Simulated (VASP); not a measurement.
Wanted: the native input for a VASP 6.6.1 run.

```yaml
Task: relaxation of the atoms
Functional: PBE
Dispersion: D3(BJ)
Potentials_or_basis: VASP PAW PBE potentials, release 64 (C)
Cutoff: 520 eV
k_mesh: 6 × 6 × 1
Occupations: gaussian, width 0.1 eV
Spin: collinear spin
Starting_moments: "[0.0, 0.0, 0.0, 0.0, 0.0, 0.0, 0.0, 0.0, 2.0] μB"
Dipole_correction: yes
Atoms_held_fixed_from_0: "[0, 1, 2, 3, 4, 5, 6, 7]"
Further_INCAR_settings: ALGO = Normal; EDIFF = 1e-06; IBRION = 2; EDIFFG = -0.025; NSW = 36
Atoms_held_along_some_axes_from_0: atom 8 along a and b
```

The structure of C lies in POSCAR:

```
C
1.0
    4.9314011751      0.0000000000      0.0000000000
   -2.4657005876      4.2707186939      0.0000000000
    0.0000000000      0.0000000000     15.5000000000
C
9
Selective dynamics
Direct
    0.1666666667      0.3333333333      0.2580645161  F F F
    0.1666666667      0.8333333333      0.2580645161  F F F
    0.6666666667      0.3333333333      0.2580645161  F F F
    0.6666666667      0.8333333333      0.2580645161  F F F
    0.3333333333      0.1666666667      0.2580645161  F F F
    0.3333333333      0.6666666667      0.2580645161  F F F
    0.8333333333      0.1666666667      0.2580645161  F F F
    0.8333333333      0.6666666667      0.2580645161  F F F
    0.1666666667      0.4166666667      0.3549022243  F F T
```

The input as run:

INCAR

```
  PREC = Accurate
  ENCUT = 520
  EDIFF = 1E-6
  ISMEAR = 0
  SIGMA = 0.1
  LREAL = False
  LASPH = True
  NELM = 150
  ALGO = Normal
  ISIF = 2
  LWAVE = False
  LCHARG = False
  ISPIN = 2
  MAGMOM = 0 0 0 0 0 0 0 0 2
  LORBIT = 11
  LDIPOL = True
  IDIPOL = 3
  DIPOL = 0.5 0.5 0.269
  GGA = PE
  IVDW = 12
  IBRION = 2
  NSW = 36
  EDIFFG = -0.025
  KPAR = 4
```

KPOINTS

```
Automatic mesh
0
Gamma
  6 6 1
```

Potentials or basis: VASP PAW PBE potentials, release 64 (C).

Run with:

```bash
$ cat potpaw_PBE.64/C/POTCAR > POTCAR
$ mpirun -np 4 vasp_std > vasp.out
```

It gave:

```yaml
Energy_gained_by_relaxing: 0.1 meV/atom
Ionic_steps: 3
Band_gap_on_the_k_mesh: zero (filled and empty bands overlap)
Net_moment: 0.00 μB per cell
Valence_electrons_inside_the_program's_atomic_spheres: C 2.74, 2.64, 2.65, 2.66, 2.17 (each value once)
Dispersion_energy_per_atom: -0.090 eV
```

Run time: 3.9 min on 4 MPI ranks on Intel(R) Xeon(R) 6975P-C (Granite Rapids), with other jobs on the host, peak memory 0.74 GiB a rank.
